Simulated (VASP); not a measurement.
# AlO6 (Im-3m) in VASP: relaxation of cell and atoms with PBE

Aim: the relaxation of cell and atoms of AlO6 with PBE.

Program: VASP 6.6.1. These are calculated values, not measurements. Logs are shortened: lines on timing, memory, paths and dates and some standing lists are left out, and cuts for length are marked.

## Step 1: The cell of the first run

Symmetry: Im-3m, No. 229, cubic system. Conventional cell: a = 5.100 Å, b = 5.100 Å, c = 5.100 Å, α = 90.00°, β = 90.00°, γ = 90.00°. Within 2.5 Å of Al (site symmetry m-3m) lie 6 O at 1.86 Å. Within 1.9 Å of O (site symmetry 4mm) lie 1 O at 1.38 Å and 1 Al at 1.86 Å.

## Step 2: Relaxation of cell and atoms, PBE

INCAR reads:

```
SYSTEM = AlO6
  PREC = Accurate
  ENCUT = 600
  EDIFF = 1E-7
  ISMEAR = 0
  SIGMA = 0.2
  LREAL = .FALSE.
  LASPH = .TRUE.
  NELM = 120
  ALGO = Normal
  ISIF = 3
  LWAVE = .FALSE.
  LCHARG = .FALSE.
  GGA = PE
  IBRION = 2
  NSW = 36
  EDIFFG = -0.08
  GGA_COMPAT = .FALSE.
  NELMIN = 4
```

KPOINTS reads:

```
regular mesh
0
G
  5 5 5
  0 0 0
```

POSCAR reads:

```
AlO6
1.0
   -2.5500000000      2.5500000000      2.5500000000
    2.5500000000     -2.5500000000      2.5500000000
    2.5500000000      2.5500000000     -2.5500000000
Al O
1 6
Direct
    0.0000000000      0.0000000000      0.0000000000
    0.3650000000      0.0000000000      0.3650000000
    0.6350000000      0.0000000000      0.6350000000
    0.3650000000      0.3650000000      0.0000000000
    0.6350000000      0.6350000000      0.0000000000
    0.0000000000      0.6350000000      0.6350000000
    0.0000000000      0.3650000000      0.3650000000
```

Potentials or basis: VASP PAW PBE potentials, release 64 (Al, O).

On the command line:

```bash
cat potpaw_PBE.64/Al/POTCAR potpaw_PBE.64/O/POTCAR > POTCAR
mpirun -np 1 vasp_std > vasp.out
```

OUTCAR:

```text
SYSTEM = AlO6
   PREC = Accurate
   ENCUT = 600
   EDIFF = 1E-7
   ISMEAR = 0
   LREAL = .FALSE.
   LASPH = .TRUE.
   NELM = 120
   ISIF = 3
   GGA = PE
   IBRION = 2
   NSW = 36
   EDIFFG = -0.08
   NELMIN = 4

 ion  position               nearest neighbor table
   1  0.000  0.000  0.000-   2 1.86   3 1.86   4 1.86   5 1.86   6 1.86   7 1.86
   2  0.365  0.000  0.365-   3 1.38   1 1.86
   3  0.635  0.000  0.635-   2 1.38   1 1.86
   4  0.365  0.365  0.000-   5 1.38   1 1.86
   5  0.635  0.635  0.000-   4 1.38   1 1.86
   6  0.000  0.635  0.635-   7 1.38   1 1.86
   7  0.000  0.365  0.365-   6 1.38   1 1.86

  LATTYP: Found a body centered cubic cell.
 ALAT       =     5.1000000000

  Lattice vectors:

 A1 = (  -2.5500000000,   2.5500000000,   2.5500000000)
 A2 = (   2.5500000000,  -2.5500000000,   2.5500000000)
 A3 = (   2.5500000000,   2.5500000000,  -2.5500000000)

Analysis of symmetry for initial positions (statically):
=====================================================================
 Subroutine PRICEL returns:
 Original cell was already a primitive cell.

 Routine SETGRP: Setting up the symmetry group for a
 body centered cubic supercell.

 Subroutine GETGRP returns: Found 48 space group operations
 (whereof 48 operations were pure point group operations)
 out of a pool of 48 trial point group operations.

The static configuration has the point symmetry O_h .

Analysis of symmetry for dynamics (positions and initial velocities):
=====================================================================
 Subroutine PRICEL returns:
 Original cell was already a primitive cell.

 Routine SETGRP: Setting up the symmetry group for a
 body centered cubic supercell.

 Subroutine GETGRP returns: Found 48 space group operations
 (whereof 48 operations were pure point group operations)
 out of a pool of 48 trial point group operations.

The dynamic configuration has the point symmetry O_h .

 Subroutine INISYM returns: Found 48 space group operations
 (whereof 48 operations are pure point group operations),
 and found     1 'primitive' translations

----------------------------------------------------------------------------------------

                                     Primitive cell

  volume of cell :      66.3255

  direct lattice vectors                    reciprocal lattice vectors
    -2.550000000  2.550000000  2.550000000     0.000000000  0.196078431  0.196078431
     2.550000000 -2.550000000  2.550000000     0.196078431  0.000000000  0.196078431
     2.550000000  2.550000000 -2.550000000     0.196078431  0.196078431  0.000000000

  length of vectors
     4.416729559  4.416729559  4.416729559     0.277296777  0.277296777  0.277296777

  position of ions in fractional coordinates (direct lattice)
     0.000000000  0.000000000  0.000000000
     0.365000000  0.000000000  0.365000000
     0.635000000  0.000000000  0.635000000
     0.365000000  0.365000000  0.000000000
     0.635000000  0.635000000  0.000000000
     0.000000000  0.635000000  0.635000000
     0.000000000  0.365000000  0.365000000

  ion indices of the primitive-cell ions
   primitive index   ion index
                 1           1
                 2           2
                 3           3
                 4           4
                 5           5
                 6           6
                 7           7

----------------------------------------------------------------------------------------

 KPOINTS: regular mesh

Automatic generation of k-mesh.
 Grid dimensions read from file:
 generate k-points for:    5    5    5

 Generating k-lattice:

  Cartesian coordinates                     Fractional coordinates (reciprocal lattice)
     0.000000000  0.039215686  0.039215686     0.200000000  0.000000000  0.000000000
     0.039215686  0.000000000  0.039215686     0.000000000  0.200000000  0.000000000
     0.039215686  0.039215686  0.000000000     0.000000000  0.000000000  0.200000000

  Length of vectors
     0.055459355  0.055459355  0.055459355

  Shift w.r.t. Gamma in fractional coordinates (k-lattice)
     0.000000000  0.000000000  0.000000000

 Subroutine IBZKPT returns following result:
 ===========================================

 Found     10 irreducible k-points:

 Following reciprocal coordinates:
            Coordinates               Weight
  0.000000  0.000000  0.000000      1.000000
  0.200000  0.000000  0.000000     12.000000
  0.400000  0.000000  0.000000     12.000000
  0.200000  0.200000  0.000000     24.000000
  0.400000  0.200000  0.000000     24.000000
  0.200000  0.200000  0.200000      8.000000
 -0.200000  0.200000  0.200000      6.000000
 -0.400000  0.400000  0.200000     24.000000
 -0.400000 -0.400000  0.200000      8.000000
 -0.400000  0.400000  0.400000      6.000000
   k-points           NKPTS =     10   k-points in BZ     NKDIM =     10   number of bands    NBANDS=     23
   number of dos      NEDOS =    301   number of ions     NIONS =      7
   total plane-waves  NPLWV =  46656
   dimension x,y,z NGX =    36 NGY =   36 NGZ =   36
   dimension x,y,z NGXF=    72 NGYF=   72 NGZF=   72
   ions per type =               1   6
   NGX,Y,Z   is equivalent  to a cutoff of  13.55, 13.55, 13.55 a.u.
   NGXF,Y,Z  is equivalent  to a cutoff of  27.10, 27.10, 27.10 a.u.
 SYSTEM =  AlO6
   PREC   = accura    normal or accurate (medium, high low for compatibility)
   ISTART =      0    job   : 0-new  1-cont  2-samecut
   ICHARG =      2    charge: 1-file 2-atom 10-const
   ISPIN  =      1    spin polarized calculation?
   LNONCOLLINEAR =      F non collinear calculations
   LSORBIT =      F    spin-orbit coupling
   LASPH  =      T    aspherical Exc in radial PAW
   ENCUT  =  600.0 eV  44.10 Ry    6.64 a.u.   8.82  8.82  8.82*2*pi/ulx,y,z
   NELM   =    120;   NELMIN=  4; NELMDL= -5     # of ELM steps
   EDIFF  = 0.1E-06   stopping-criterion for ELM
   LREAL  =      F    real-space projection
   EDIFFG = -.8E-01   stopping-criterion for IOM
   NSW    =     36    number of steps for IOM
   IBRION =      2    ionic relax: 0-MD 1-quasi-New 2-CG
   NFREE  =      1    steps in history (QN), initial steepest desc. (CG)
   ISIF   =      3    stress and relaxation
   ISYM   =      2    0-nonsym 1-usesym 2-fastsym
   POTIM  = 0.5000    time-step for ionic-motion
   TEBEG  =    0.0;   TEEND  =   0.0 temperature during run
   PSTRESS=    0.0 pullay stress
   NELECT =      39.0000    total number of electrons
   NUPDOWN=      -1.0000    fix difference up-down
   EMIN   =  10.00;   EMAX   =-10.00  energy-range for DOS
   EFERMI =   0.00;   METHOD = LEGACY
   ISMEAR =     0;   SIGMA  =   0.20  broadening in eV -4-tet -1-fermi 0-gaus
   EFERMI_NEDOS =   21; number of points for ismear=-14 and -15
   IALGO  =     38    algorithm
   IMIX   =      4    mixing-type and parameters
     AMIX     =   0.40;   BMIX     =  1.00
     AMIX_MAG =   1.60;   BMIX_MAG =  1.00
  volume/ion in A,a.u.               =       9.48        63.94
  Fermi-wavevector in a.u.,A,eV,Ry     =   1.371522  2.591801 25.593556  1.881073
  Thomas-Fermi vector in A             =   2.497211
   LORBIT       =      0    0 simple, 1 ext, 2 COOP (PROOUT), +10 PAW based schemes
   GGA     = PE    functional components
   LHFCALC =     F    Hartree Fock is set to
   AEXX    =    0.0000 exact exchange contribution
   IVDW    =     0    specifies the selected vdW correction
   LEPSILON=     F    determine dielectric tensor
   LRPA    =     F    only Hartree local field effects (RPA)
 conjugate gradient relaxation of ions
 non-spin polarized calculation
 Gauss-broadening in eV      SIGMA  =   0.20
  energy-cutoff  :      600.00
  volume of cell :       66.33
 maximum number of plane-waves:      2226
   NGX = 17   NGY = 17   NGZ = 17

--------------------------------------- Ionic step        1  -------------------------------------------

 number of electron      39.0000008 magnetization

 Free energy of the ion-electron system (eV)
  ---------------------------------------------------
  ext. energy  EPLUGINS =         0.00000000
  ---------------------------------------------------
  free energy    TOTEN  =       -33.62123713 eV

  energy without entropy =      -33.48293696  energy(sigma->0) =      -33.55208704

------------------------ aborting loop because EDIFF is reached ----------------------------------------

  FORCE on cell =-STRESS in cart. coord.  units (eV):
  Direction    XX          YY          ZZ          XY          YZ          ZX
  --------------------------------------------------------------------------------------
  -------------------------------------------------------------------------------------
  Total       -2.9863697     -2.9863697     -2.9863697     -0.0000000     -0.0000000     -0.0000000
  in kB      -72.1395822    -72.1395822    -72.1395822     -0.0000000     -0.0000000     -0.0000000
  external PRESSURE =     -72.1395822 kB  Pullay stress =       0.0000000 kB

 VOLUME and BASIS-vectors are now :
 -----------------------------------------------------------------------------
  energy-cutoff  :      600.00
  volume of cell :       66.33
      direct lattice vectors                 reciprocal lattice vectors
    -2.550000000  2.550000000  2.550000000     0.000000000  0.196078431  0.196078431
     2.550000000 -2.550000000  2.550000000     0.196078431  0.000000000  0.196078431
     2.550000000  2.550000000 -2.550000000     0.196078431  0.196078431  0.000000000
[... 165 lines left out ...]
 POSITION                                       TOTAL-FORCE (eV/Angst)
 -----------------------------------------------------------------------------------
      0.00000      0.00000      0.00000        -0.000000      0.000000      0.000000
      0.00000      1.88808      0.00000        -0.000000     -0.304674      0.000000
      0.00000      3.18476      0.00000        -0.000000      0.304674      0.000000
      0.00000      0.00000      1.88808        -0.000000      0.000000     -0.304674
      0.00000      0.00000      3.18476        -0.000000     -0.000000      0.304674
      3.18476      0.00000      0.00000         0.304674      0.000000      0.000000
      1.88808      0.00000      0.00000        -0.304674      0.000000      0.000000
 -----------------------------------------------------------------------------------
    total drift:                               -0.000000     -0.000000      0.000000

  FREE ENERGIE OF THE ION-ELECTRON SYSTEM (eV)
  ---------------------------------------------------
  free  energy   TOTEN  =       -33.9991024942 eV

  energy  without entropy=      -33.8598324131  energy(sigma->0) =      -33.92946745

--------------------------------------- Ionic step        6  -------------------------------------------

 number of electron      39.0000001 magnetization

 Free energy of the ion-electron system (eV)
  ---------------------------------------------------
  ext. energy  EPLUGINS =         0.00000000
  ---------------------------------------------------
  free energy    TOTEN  =       -34.00101500 eV

  energy without entropy =      -33.86182157  energy(sigma->0) =      -33.93141829

 E-fermi :   3.6233     XC(G=0): -10.7740

 val. band max:        3.6015315766   @ k =   0.4000   0.2000   0.0000
 cond. band min:       3.6464596034   @ k =  -0.2000   0.2000   0.2000
 fundamental gap:      0.0449280269
 Fermi energy:         3.6232626190

 k-point     1 :       0.0000    0.0000    0.0000
  band No.  band energies     occupation
      1     -21.3850      2.00000
      2     -20.2610      2.00000
      3     -20.2610      2.00000
      4     -11.8081      2.00000
      5     -11.8081      2.00000
      6     -11.8081      2.00000
[... 15 lines left out ...]
     22       8.8207      0.00000
     23       8.8207      0.00000
[... 254 lines left out ...]
 POSITION                                       TOTAL-FORCE (eV/Angst)
 -----------------------------------------------------------------------------------
      0.00000      0.00000      0.00000         0.000000      0.000000      0.000000
      0.00000      1.88621      0.00000         0.000000     -0.001406      0.000000
      0.00000      3.18837      0.00000         0.000000      0.001406      0.000000
      0.00000      0.00000      1.88621         0.000000     -0.000000     -0.001406
      0.00000      0.00000      3.18837         0.000000     -0.000000      0.001406
      3.18837      0.00000      0.00000         0.001406      0.000000      0.000000
      1.88621      0.00000      0.00000        -0.001406      0.000000      0.000000
 -----------------------------------------------------------------------------------
    total drift:                               -0.000000     -0.000000      0.000000

  FREE ENERGIE OF THE ION-ELECTRON SYSTEM (eV)
  ---------------------------------------------------
  free  energy   TOTEN  =       -34.0010150024 eV

  energy  without entropy=      -33.8618215710  energy(sigma->0) =      -33.93141829

 reached required accuracy - stopping structural energy minimisation
```

Wall time 93 s (1 thread of Intel Xeon 8481C, shared host); peak memory 0.21 GiB.

Results:

```
Free energy                           : -34.0010 eV
Relaxed volume                        : 9.33 Å³/atom
Relaxed cell                          : a = 4.395 Å, b = 4.395 Å, c = 4.395 Å, α = 109.47°, β = 109.47°, γ = 109.47°
Space group after relaxing (to 0.1 Å) : Im-3m (No. 229)
Pressure after relaxing               : -1.3 GPa
Band gap on the k mesh                : zero (an odd number of electrons rules out a gap without spin polarisation)
```

Final structure:
```yaml
crystal:
  lattice:
    - [-2.53729, 2.53729, 2.53729]
    - [2.53729, -2.53729, 2.53729]
    - [2.53729, 2.53729, -2.53729]
  atoms:
    - { symbol: Al, position: [0.00000, 0.00000, 0.00000] }
    - { symbol: O, position: [0.37170, 0.00000, 0.37170] }
    - { symbol: O, position: [0.62830, 0.00000, 0.62830] }
    - { symbol: O, position: [0.37170, 0.37170, 0.00000] }
    - { symbol: O, position: [0.62830, 0.62830, 0.00000] }
    - { symbol: O, position: [0.00000, 0.62830, 0.62830] }
    - { symbol: O, position: [0.00000, 0.37170, 0.37170] }
```

Caveat: an odd number of electrons without spin polarisation forces a metal; a magnetic or distorted state may lie lower.

The gap in the log of VASP goes by the Fermi energy; the results here count the filled bands.